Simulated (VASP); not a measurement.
Wanted: the native input for a VASP 6.6.1 run.

```yaml
Task: single point
Functional: LDA
Potentials_or_basis: VASP PAW LDA potentials, release 64 (Ga_d, Ge_d)
Cutoff: 500 eV
k_mesh: 6 × 6 × 6
Occupations: fermi-dirac, width 0.15 eV
Spin: no spin polarisation
Dipole_correction: no
Further_INCAR_settings: ALGO = Normal; EDIFF = 1e-06; NBANDS = 36
```

The structure of GaGe3 lies in POSCAR:

```
GaGe3
1.0
    4.2784660000      0.0000000000      0.0000000000
    0.0000000000      4.2784660000      0.0000000000
    0.0000000000      0.0000000000      4.2784660000
Ga Ge
1 3
Direct
    0.0000000000      0.0000000000      0.0000000000
    0.0000000000      0.5000000000      0.5000000000
    0.5000000000      0.0000000000      0.5000000000
    0.5000000000      0.5000000000      0.0000000000
```

One way to write it, as run:

INCAR

```
SYSTEM = GaGe3
PREC = Accurate ; ENCUT = 500
EDIFF = 1E-6 ; ISMEAR = -1
SIGMA = 0.15 ; LREAL = .FALSE.
LASPH = .TRUE. ; NELM = 120
ALGO = Normal ; ISIF = 2
LWAVE = .FALSE. ; LCHARG = .FALSE.
NBANDS = 36 ; GGA_COMPAT = .FALSE.
```

KPOINTS

```
Automatic mesh
0
G
  6 6 6
  0 0 0
```

Potentials or basis: VASP PAW LDA potentials, release 64 (Ga_d, Ge_d).

Command:

```console
$ cat potpaw_LDA.64/Ga_d/POTCAR potpaw_LDA.64/Ge_d/POTCAR > POTCAR
$ mpirun -np 1 vasp_std > vasp.out
```

It gave:

```
Pressure               : -5.0 GPa
Band gap on the k mesh : zero (an odd number of electrons rules out a gap without spin polarisation)
```

Caveat: the cell stands under tension; an odd number of electrons without spin polarisation forces a metal; a magnetic or distorted state may lie lower.

Wall time 26 s on 1 thread of Intel(R) Xeon(R) Processor (Emerald Rapids) (shared host), peak memory 0.18 GiB.
